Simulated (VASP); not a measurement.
The system is TaW2N4.

```
Ta W N
1.0
     2.98000    0.00000    0.00000
    -1.49000    2.58076    0.00000
     0.00000    0.00000   11.30000
Ta W N
1 2 4
Direct
  0.00000 0.00000 0.00000
  0.33333 0.66667 0.77900
  0.66667 0.33333 0.22100
  0.66667 0.33333 0.88900
  0.33333 0.66667 0.11100
  0.33333 0.66667 0.33200
  0.66667 0.33333 0.66800
```

```yaml
Program: VASP 6.6.1
Task: relaxation of cell and atoms
Functional: PBE
Potentials_or_basis: VASP PAW PBE potentials, release 64 (Ta_pv, W_sv, N)
Cutoff: 600 eV
k_mesh: 5 × 5 × 1
Occupations: gaussian, width 0.15 eV
Spin: no spin polarisation
```

At the start: pressure 9.3 GPa; volume 12.41 Å³/atom.

Question: How do energy, volume and symmetry change on relaxing?

Answer: Over 14 steps the energy falls by 218.9 meV/atom and the volume is 13.09 Å³/atom (+5.4 %); space group P-3m1 (No. 164, to 0.1 Å) before and after.

The path:
```csv
step,energy change (eV),largest force (eV/Å),pressure (GPa),volume (Å³)
1,0.0000,5.1536,9.30,86.90
2,-0.8963,1.2465,-7.43,96.27
3,-1.1146,0.4730,-4.88,93.02
4,-1.1899,1.5959,10.61,89.11
5,-1.2515,1.0357,4.23,90.57
6,-1.4003,1.0459,3.33,90.82
7,-1.4174,1.0458,3.11,90.89
8,-1.4856,0.5791,-3.89,92.63
9,-1.4866,0.6328,-3.18,92.44
10,-1.5249,0.2137,-0.59,91.43
11,-1.5261,0.2651,-0.03,91.23
12,-1.5306,0.1064,0.63,91.17
13,-1.5309,0.1036,0.86,91.15
14,-1.5325,0.0664,-0.41,91.62
```

Final structure:
```xyz
7
Lattice="2.9324 0.0000 0.0000 -1.4662 2.5395 0.0000 0.0000 0.0000 12.3035" Properties=species:S:1:pos:R:3 pbc="T T T"
Ta   -1.4662    2.5395   12.3035
W     0.0000    1.6930    9.3887
W     1.4662    0.8465    2.9148
N     1.4662    0.8465   10.8268
N     0.0000    1.6930    1.4766
N     0.0000    1.6930    4.0079
N     1.4662    0.8465    8.2956
```

Caveat: the k points lie up to 0.51 Å⁻¹ apart in the final cell, too coarse for converged energies and pressures of a metal; an odd number of electrons without spin polarisation forces a metal; a magnetic or distorted state may lie lower; the relaxation stopped at a loose force limit of 0.08 eV/Å, so its end isn't a converged minimum.

Timing: the PBE cell relaxation behind this (7 atoms in its input) took 6.2 min on one MPI rank of Intel Xeon 8481C. Command: `mpirun -np 1 vasp_std > vasp.out`. The host was shared with other jobs, which can slow a run.
